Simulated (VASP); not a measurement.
A run of VASP 6.6.1 is set up as follows.

INCAR

```
  PREC = Accurate
  ENCUT = 400
  EDIFF = 1E-6
  ISMEAR = -1
  SIGMA = 0.1
  LREAL = F
  LASPH = T
  NELM = 120
  ALGO = Normal
  ISIF = 2
  LWAVE = F
  LCHARG = F
  GGA = PS
  NBANDS = 28
  GGA_COMPAT = F
  NELMDL = -8
```

File KPOINTS:

```
Automatic mesh
0
Gamma
  3 3 3
```

File POSCAR:

```
Ca3SbAs
1.0
    5.4900000000      0.0000000000      0.0000000000
    0.0000000000      5.4900000000      0.0000000000
    0.0000000000      0.0000000000      7.4900000000
Ca Sb As
3 1 1
Direct
    0.0000000000      0.5000000000      0.3664886515
    0.5000000000      0.0000000000      0.3664886515
    0.5000000000      0.5000000000      0.0000000000
    0.0000000000      0.0000000000      0.0000000000
    0.5000000000      0.5000000000      0.3664886515
```

Potentials or basis: VASP PAW PBE potentials, release 64 (Ca_sv, Sb, As).

Run with:

```sh
$ cat potpaw_PBE.64/Ca_sv/POTCAR potpaw_PBE.64/Sb/POTCAR potpaw_PBE.64/As/POTCAR > POTCAR
$ mpirun -np 1 vasp_std > vasp.out
```

Problem. What does it give for the band gap on the k mesh?

Solution. Zero (filled and empty bands touch).

Problem. Predict the largest force.

Solution. 1.011 eV/Å.

Forces in eV/Å, atoms in the order of the input:
```
Ca   0.000  0.000 -0.647
Ca   0.000  0.000 -0.647
Ca   0.000  0.000 -0.604
Sb   0.000  0.000  1.011
As   0.000  0.000  0.886
```

Caveat: the k points lie up to 0.38 Å⁻¹ apart; the PAW data sets were made with another functional, which shifts forces and pressure a little; spin-orbit coupling is left out, which moves the levels of the heavy elements.

The PBEsol single point behind this (5 atoms in its input) took 30 s (wall time) on one MPI rank of Intel Xeon (Emerald Rapids). The host was shared with other jobs.
